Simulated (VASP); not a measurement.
Here is a VASP 6.6.1 calculation.

Contents of INCAR:

```
PREC = Accurate
ENCUT = 450
EDIFF = 1E-7
ISMEAR = 0
SIGMA = 0.02
LREAL = False
LASPH = True
NELM = 120
ALGO = Normal
ISIF = 2
LWAVE = False
LCHARG = False
GGA = PS
IBRION = 2
NSW = 60
EDIFFG = -0.002
GGA_COMPAT = False
NELMIN = 4
```

File KPOINTS:

```
regular mesh
0
Gamma
  9 9 9
```

File POSCAR:

```
GaAs
1.0
    0.0444198923      2.8638987296      2.8638987296
    2.8638987296      0.0444198923      2.8638987296
    2.8638987296      2.8638987296      0.0444198923
Ga As
1 1
Direct
    0.0009930146      0.0009930146      0.0009930146
    0.2490069854      0.2490069854      0.2490069854
```

Potentials or basis: VASP PAW PBE potentials, release 64 (Ga_d, As).

Launch:

```bash
$ cat potpaw_PBE.64/Ga_d/POTCAR potpaw_PBE.64/As/POTCAR > POTCAR
$ mpirun -np 1 vasp_std > vasp.out
```

(1) What does it give for the band gap on the k mesh?

## Answers

(1) 0.27 eV.

Caveat: the cell differs from its parent crystal (strained cell); semilocal functionals underestimate gaps, and a narrow one can read as zero.

Timing: the PBEsol relaxation behind this (2 atoms in its input) took 76 s on one MPI rank of virtual AMD Turin. The host was shared, so the time is rough.
